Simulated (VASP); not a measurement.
V2O5, 7 atoms in the cell. The structure is monoclinic, space group C2/m (No. 12). The conventional cell has a = 11.042 Å, b = 2.870 Å, c = 5.355 Å, α = 90.00°, β = 94.24°, γ = 90.00°. Within 2.4 Å of V (site symmetry m) lie 6 O at 1.78 to 2.05 Å. Within 2.4 Å of O (site symmetry 2/m) lie 2 V at 1.78 Å. O (site symmetry m) has 2 V at 1.78 Å within 2.4 Å. O (site symmetry m) has 3 V at 1.83 to 2.05 Å and 9 O at 2.43 to 2.87 Å within 2.9 Å. 

| Quantity | Value |
| --- | --- |
| Program | VASP 6.6.1 |
| Task | single point |
| Functional | r2SCAN |
| Potentials or basis | VASP PAW PBE potentials, release 64 (V_sv, O) |
| Cutoff | 520 eV |
| k mesh | 8 × 8 × 4 |
| Occupations | gaussian, width 0.1 eV |
| Spin | no spin polarisation |
| Dipole correction | no |
| Further INCAR settings | ALGO = Normal; EDIFF = 1e-06; NBANDS = 37 |

Potentials or basis: VASP PAW PBE potentials, release 64 (V_sv, O).

Launch:

```bash
$ cat potpaw_PBE.64/V_sv/POTCAR potpaw_PBE.64/O/POTCAR > POTCAR
$ cp INCAR.step1 INCAR
$ mpirun -np 1 vasp_std > vasp.out
$ cp INCAR.step2 INCAR
$ mpirun -np 1 vasp_std > vasp.out
```

Hardware: 1 thread of Intel(R) Xeon(R) 6975P-C (Granite Rapids) (shared host).

Question: Estimate the wall time of this run.

Answer: Run time: 10 min on 1 thread of Intel(R) Xeon(R) 6975P-C (Granite Rapids), with other jobs on the host, peak memory 0.4 GiB. Counts: k points 78.
